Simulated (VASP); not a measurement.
A run of VASP 6.6.1 is set up as follows.

The input INCAR:

```
SYSTEM = Mg2Cd3Te5
ALGO = Normal
EDIFF = 1E-7
ENCUT = 520
GGA = PE
ISIF = 2
ISMEAR = 0
LASPH = .True.
LCHARG = .True.
LELF = .True.
LREAL = .False.
LVHAR = .True.
LWAVE = .False.
NBANDS = 46
NELM = 80
PREC = Accurate
SIGMA = 0.1
```

KPOINTS

```
k-points
0
Gamma
  4 4 4
  0 0 0
```

Contents of POSCAR:

```
Mg2Cd3Te5
1.0
    0.0007298099     -4.6755123656     -0.0005231762
    4.6750197414     -0.0007084574     -0.0002350930
   -2.3364634089      2.3347070987     16.2693809380
Mg Cd Te
2 3 5
Direct
    0.4004909034      0.4005246753      0.8008281137
    0.5989638979      0.5993210968      0.1991740222
    0.8015518119      0.8008063608      0.6016420740
    0.9988691770      0.0000318400      0.9999935242
    0.2002528317      0.1992895138      0.3983892094
    0.3524632869      0.8520067336      0.7037945073
    0.9488616887      0.4489805881      0.8978723461
    0.5500570295      0.0508501263      0.1021412435
    0.1476027259      0.6481798222      0.2961811541
    0.7508866472      0.2500092431      0.4999838055
```

Potentials or basis: VASP PAW PBE potentials, release 64 (Mg, Cd, Te).

Launch:

```console
$ cat potpaw_PBE.64/Mg/POTCAR potpaw_PBE.64/Cd/POTCAR potpaw_PBE.64/Te/POTCAR > POTCAR
$ mpirun -np 1 vasp_std > vasp.out
```

Question: What does it give for the band gap on the k mesh?

Answer: 1.20 eV.

Question: Estimate the largest force.

Answer: 0.019 eV/Å.

Question: Estimate the pressure.

Answer: 0.1 GPa.

Forces in eV/Å, atoms in the order of the input:
```
Mg   0.000  0.001  0.002
Mg   0.001 -0.001 -0.001
Cd   0.000  0.002 -0.001
Cd   0.000 -0.002  0.002
Cd   0.000  0.002 -0.003
Te   0.000  0.000  0.015
Te   0.000  0.000 -0.019
Te   0.001 -0.002  0.015
Te  -0.001 -0.001 -0.013
Te   0.000  0.001  0.002
```

Caveat: spin-orbit coupling is left out, which moves the levels of the heavy elements. A k mesh can miss the band edges.

Time and hardware: the PBE single point behind this (10 atoms in its input) took 12 min of wall time on one MPI rank of Intel Xeon (Emerald Rapids). The host was shared, so the time is rough.
